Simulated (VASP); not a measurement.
# NaW (Fm-3m) in VASP: a series of runs

NaW is run at these levels: PBE; tasks: single point.

Everything below comes from runs of VASP 6.6.1. Logs are shortened: lines on timing, memory, paths and dates and some standing lists are left out, and cuts for length are marked.

### 1 The cell of the first run

The structure is cubic, space group Fm-3m (No. 225). Conventional cell: a = 5.035 Å, b = 5.035 Å, c = 5.035 Å, α = 90.00°, β = 90.00°, γ = 90.00°. Na (site symmetry m-3m) has 6 W at 2.52 Å within 3.3 Å. Within 3.3 Å of W (site symmetry m-3m) lie 6 Na at 2.52 Å.

The cell was generated, and may not be a known phase.

### 2 Single point, PBE

Input file INCAR:

```
SYSTEM = NaW
  PREC = Accurate
  ENCUT = 500
  EDIFF = 1E-6
  ISMEAR = 0
  SIGMA = 0.1
  LREAL = .False.
  LASPH = .True.
  NELM = 120
  ALGO = Normal
  ISIF = 2
  LWAVE = .False.
  LCHARG = .False.
  GGA = PE
  NBANDS = 18
  GGA_COMPAT = .False.
```

Input file KPOINTS:

```
Automatic mesh
0
Gamma
  6 6 6
  0 0 0
```

Input file POSCAR:

```
NaW
1.0
    0.0000000000      2.5174688700      2.5174688700
    2.5174688700      0.0000000000      2.5174688700
    2.5174688700      2.5174688700      0.0000000000
Na W
1 1
Direct
    0.0000000000      0.0000000000      0.0000000000
    0.5000000000      0.5000000000      0.5000000000
```

Potentials or basis: VASP PAW PBE potentials, release 64 (Na_pv, W_sv).

The run is started by

```
$ cat potpaw_PBE.64/Na_pv/POTCAR potpaw_PBE.64/W_sv/POTCAR > POTCAR
$ mpirun -np 1 vasp_std > vasp.out
```

OUTCAR:

```text
SYSTEM = NaW
   PREC = Accurate
   ENCUT = 500
   EDIFF = 1E-6
   ISMEAR = 0
   LREAL = .False.
   LASPH = .True.
   NELM = 120
   ISIF = 2
   GGA = PE

 ion  position               nearest neighbor table
   1  0.000  0.000  0.000-   2 2.52   2 2.52   2 2.52   2 2.52   2 2.52   2 2.52
   2  0.500  0.500  0.500-   1 2.52   1 2.52   1 2.52   1 2.52   1 2.52   1 2.52

  LATTYP: Found a face centered cubic cell.
 ALAT       =     5.0349377400

  Lattice vectors:

 A1 = (   0.0000000000,   2.5174688700,   2.5174688700)
 A2 = (   2.5174688700,   0.0000000000,   2.5174688700)
 A3 = (   2.5174688700,   2.5174688700,   0.0000000000)

Analysis of symmetry for initial positions (statically):
=====================================================================
 Subroutine PRICEL returns:
 Original cell was already a primitive cell.

 Routine SETGRP: Setting up the symmetry group for a
 face centered cubic supercell.

 Subroutine GETGRP returns: Found 48 space group operations
 (whereof 48 operations were pure point group operations)
 out of a pool of 48 trial point group operations.

The static configuration has the point symmetry O_h .

Analysis of symmetry for dynamics (positions and initial velocities):
=====================================================================
 Subroutine PRICEL returns:
 Original cell was already a primitive cell.

 Routine SETGRP: Setting up the symmetry group for a
 face centered cubic supercell.

 Subroutine GETGRP returns: Found 48 space group operations
 (whereof 48 operations were pure point group operations)
 out of a pool of 48 trial point group operations.

The dynamic configuration has the point symmetry O_h .

 Subroutine INISYM returns: Found 48 space group operations
 (whereof 48 operations are pure point group operations),
 and found     1 'primitive' translations

----------------------------------------------------------------------------------------

                                     Primitive cell

  volume of cell :      31.9097

  direct lattice vectors                    reciprocal lattice vectors
     0.000000000  2.517468870  2.517468870    -0.198612188  0.198612188  0.198612188
     2.517468870  0.000000000  2.517468870     0.198612188 -0.198612188  0.198612188
     2.517468870  2.517468870  0.000000000     0.198612188  0.198612188 -0.198612188

  length of vectors
     3.560238619  3.560238619  3.560238619     0.344006400  0.344006400  0.344006400

[... 69 lines left out ...]
   ENCUT  =  500.0 eV  36.75 Ry    6.06 a.u.   6.49  6.49  6.49*2*pi/ulx,y,z
   NELM   =    120;   NELMIN=  2; NELMDL= -5     # of ELM steps
   EDIFF  = 0.1E-05   stopping-criterion for ELM
   LREAL  =      F    real-space projection
   EDIFFG = 0.1E-04   stopping-criterion for IOM
   NSW    =      0    number of steps for IOM
   IBRION =     -1    ionic relax: 0-MD 1-quasi-New 2-CG
   NFREE  =      0    steps in history (QN), initial steepest desc. (CG)
   ISIF   =      2    stress and relaxation
   ISYM   =      2    0-nonsym 1-usesym 2-fastsym
   POTIM  = 0.5000    time-step for ionic-motion
   TEBEG  =    0.0;   TEEND  =   0.0 temperature during run
   PSTRESS=    0.0 pullay stress
   NELECT =      21.0000    total number of electrons
   NUPDOWN=      -1.0000    fix difference up-down
   EMIN   =  10.00;   EMAX   =-10.00  energy-range for DOS
   EFERMI =   0.00;   METHOD = LEGACY
   ISMEAR =     0;   SIGMA  =   0.10  broadening in eV -4-tet -1-fermi 0-gaus
   EFERMI_NEDOS =   21; number of points for ismear=-14 and -15
   IALGO  =     38    algorithm
   IMIX   =      4    mixing-type and parameters
     AMIX     =   0.40;   BMIX     =  1.00
     AMIX_MAG =   1.60;   BMIX_MAG =  1.00
  volume/ion in A,a.u.               =      15.95       107.67
  Fermi-wavevector in a.u.,A,eV,Ry     =   1.423991  2.690952 27.589207  2.027750
  Thomas-Fermi vector in A             =   2.544529
   LORBIT       =      0    0 simple, 1 ext, 2 COOP (PROOUT), +10 PAW based schemes
   GGA     = PE    functional components
   LHFCALC =     F    Hartree Fock is set to
   AEXX    =    0.0000 exact exchange contribution
   IVDW    =     0    specifies the selected vdW correction
   LEPSILON=     F    determine dielectric tensor
   LRPA    =     F    only Hartree local field effects (RPA)
 non-spin polarized calculation
 Gauss-broadening in eV      SIGMA  =   0.10
  energy-cutoff  :      500.00
  volume of cell :       31.91
 maximum number of plane-waves:       869
 NGX is ok and might be reduce to    28

 number of electron      20.9999992 magnetization

 Free energy of the ion-electron system (eV)
  ---------------------------------------------------
  ext. energy  EPLUGINS =         0.00000000
  ---------------------------------------------------
  free energy    TOTEN  =        -7.39596723 eV

  energy without entropy =       -7.38585911  energy(sigma->0) =       -7.39091317

 E-fermi :   6.5888     XC(G=0): -11.6110

 val. band max:        6.5271272172   @ k =   0.3333   0.1667   0.0000
 cond. band min:       6.6670207009   @ k =  -0.1667   0.1667   0.0000
 fundamental gap:      0.1398934837
 Fermi energy:         6.5888381818

 k-point     1 :       0.0000    0.0000    0.0000
  band No.  band energies     occupation
      1     -67.3017      2.00000
      2     -31.4765      2.00000
      3     -31.4765      2.00000
      4     -31.4765      2.00000
      5     -16.7052      2.00000
      6     -16.7052      2.00000
[... 313 lines left out ...]
      5     -16.7614      2.00000
      6     -16.7460      2.00000
[... 10 lines left out ...]
     17      20.6341      0.00000
     18      22.4517      0.00000

------------------------ aborting loop because EDIFF is reached ----------------------------------------

  FORCE on cell =-STRESS in cart. coord.  units (eV):
  Direction    XX          YY          ZZ          XY          YZ          ZX
  --------------------------------------------------------------------------------------
  -------------------------------------------------------------------------------------
  Total        4.3302692      4.3302692      4.3302692     -0.0000000      0.0000000     -0.0000000
  in kB      217.4218336    217.4218336    217.4218336     -0.0000000      0.0000000     -0.0000000
  external PRESSURE =     217.4218336 kB  Pullay stress =       0.0000000 kB

 VOLUME and BASIS-vectors are now :
 -----------------------------------------------------------------------------
  energy-cutoff  :      500.00
  volume of cell :       31.91
      direct lattice vectors                 reciprocal lattice vectors
     0.000000000  2.517468870  2.517468870    -0.198612188  0.198612188  0.198612188
     2.517468870  0.000000000  2.517468870     0.198612188 -0.198612188  0.198612188
     2.517468870  2.517468870  0.000000000     0.198612188  0.198612188 -0.198612188

 POSITION                                       TOTAL-FORCE (eV/Angst)
 -----------------------------------------------------------------------------------
      0.00000      0.00000      0.00000         0.000000     -0.000000     -0.000000
      2.51747      2.51747      2.51747        -0.000000      0.000000      0.000000
 -----------------------------------------------------------------------------------
    total drift:                                0.000000      0.000000      0.000000

  FREE ENERGIE OF THE ION-ELECTRON SYSTEM (eV)
  ---------------------------------------------------
  free  energy   TOTEN  =        -7.3959672269 eV

  energy  without entropy=       -7.3858591096  energy(sigma->0) =       -7.39091317
```

OSZICAR:

```text
N       E                     dE             d eps       ncg     rms          rms(c)
DAV:   1     0.188093667595E+03    0.18809E+03   -0.12203E+04   616   0.140E+03
DAV:   2    -0.225516056265E+01   -0.19035E+03   -0.18632E+03   610   0.386E+02
DAV:   3    -0.796023221504E+01   -0.57051E+01   -0.56449E+01   654   0.697E+01
DAV:   4    -0.802065197792E+01   -0.60420E-01   -0.60400E-01   656   0.762E+00
DAV:   5    -0.802163476131E+01   -0.98278E-03   -0.98276E-03   624   0.985E-01    0.932E+00
DAV:   6    -0.745781982741E+01    0.56381E+00   -0.12646E+00   612   0.865E+00    0.209E+00
DAV:   7    -0.740446391512E+01    0.53356E-01   -0.12359E-01   628   0.210E+00    0.442E-01
DAV:   8    -0.739600808818E+01    0.84558E-02   -0.89067E-03   708   0.125E+00    0.858E-02
DAV:   9    -0.739597225411E+01    0.35834E-04   -0.29496E-04   724   0.207E-01    0.576E-02
DAV:  10    -0.739596973435E+01    0.25198E-05   -0.49364E-05   712   0.945E-02    0.121E-02
DAV:  11    -0.739596737214E+01    0.23622E-05   -0.33591E-06   642   0.250E-02    0.144E-03
DAV:  12    -0.739596722686E+01    0.14527E-06   -0.83651E-08   338   0.317E-03
   1 F= -.73959672E+01 E0= -.73909132E+01  d E =-.101081E-01
```

It took 10 s on 1 thread of Intel Xeon 8481C, shared host; peak memory 0.16 GiB.

Results:

- Free energy: -7.3960 eV
- Pressure: 21.7 GPa
- Band gap on the k mesh: zero (an odd number of electrons rules out a gap without spin polarisation)

Levels at points of the mesh, in eV from the Fermi level:
| k point | band 8 | band 9 | band 10 | band 11 | band 12 | band 13 | band 14 | band 15 |
| --- | --- | --- | --- | --- | --- | --- | --- | --- |
| (0.00, 0.00, 0.00) | -6.49 | -0.80 | -0.80 | -0.80 | 0.13 | 0.13 | 9.74 | 13.24 |
| (0.50, 0.00, 0.00) | -3.56 | -0.52 | -0.52 | -0.27 | 1.71 | 1.71 | 3.21 | 9.64 |
| (0.50, 0.50, 0.00) | -2.67 | -2.51 | 0.52 | 1.16 | 2.07 | 2.07 | 3.12 | 6.57 |

Caveat: the k points lie up to 0.36 Å⁻¹ apart, too coarse for converged energies and pressures of a metal; spin-orbit coupling is left out, which moves the levels of the heavy elements.

### 3 Single point, PBE

Input file INCAR:

```
SYSTEM = NaW
PREC = Accurate
ENCUT = 500
EDIFF = 1E-6
ISMEAR = 0
SIGMA = 0.2
LREAL = .FALSE.
LASPH = .TRUE.
NELM = 120
ALGO = Normal
ISIF = 2
LWAVE = .FALSE.
LCHARG = .FALSE.
GGA = PE
NBANDS = 52
GGA_COMPAT = .FALSE.
```

Input file KPOINTS:

```
regular mesh
0
G
  6 4 4
  0 0 0
```

Input file POSCAR:

```
NaW
1.0
   -2.7129053881      0.0000000000     -2.7129053881
   -2.7129053881     -5.4258107762      2.7129053881
   -2.7129053881      5.4258107762      2.7129053881
Na W
4 4
Direct
    0.5000000000      0.0000000000      0.5000000000
    0.0000000000      0.5000000000      0.5000000000
    1.0000000000      1.0000000000      0.0000000000
    0.5000000000      0.5000000000      0.0000000000
    0.0000000000      0.7500000000      0.2500000000
    0.5000000000      0.2500000000      0.2500000000
    0.5000000000      0.7500000000      0.7500000000
    0.0000000000      0.2500000000      0.7500000000
```

Potentials or basis: VASP PAW PBE potentials, release 64 (Na_pv, W_sv).

The run is started by

```
$ cat potpaw_PBE.64/Na_pv/POTCAR potpaw_PBE.64/W_sv/POTCAR > POTCAR
$ mpirun -np 1 vasp_std > vasp.out
```

Wall time 3 min (1 thread of Intel Xeon 8481C, shared host); peak memory 0.34 GiB.

It converged, with:

```
Free energy            : -31.4308 eV
Pressure               : 0.2 GPa
Band gap on the k mesh : zero (bands 42 and 43 overlap by 0.68 eV)
```

Levels at points of the mesh, in eV from the Fermi level:
| k point | band 38 | band 39 | band 40 | band 41 | band 42 | band 43 | band 44 | band 45 | band 46 | band 47 |
| --- | --- | --- | --- | --- | --- | --- | --- | --- | --- | --- |
| (0.00, 0.00, 0.00) | -0.46 | -0.46 | -0.46 | -0.36 | -0.36 | 0.09 | 0.09 | 0.38 | 0.80 | 1.17 |
| (0.50, 0.00, 0.00) | -1.10 | -0.73 | -0.73 | -0.19 | -0.19 | 0.02 | 0.02 | 0.45 | 0.45 | 1.43 |
| (0.00, 0.50, 0.00) | -0.77 | -0.35 | -0.35 | -0.35 | -0.35 | 0.14 | 0.14 | 0.37 | 0.37 | 0.37 |
| (0.50, 0.50, 0.00) | -0.77 | -0.77 | -0.77 | 0.13 | 0.13 | 0.13 | 0.13 | 1.20 | 1.20 | 1.20 |
| (0.00, 0.50, 0.50) | -0.72 | -0.34 | -0.34 | 0.02 | 0.02 | 0.23 | 0.23 | 0.23 | 0.23 | 0.43 |
| (0.50, 0.50, 0.50) | -0.46 | -0.35 | -0.35 | 0.38 | 0.38 | 0.80 | 0.80 | 1.17 | 1.17 | 1.17 |

Caveat: spin-orbit coupling is left out, which moves the levels of the heavy elements.

The gap in the log of VASP goes by the Fermi energy; the results here count the filled bands.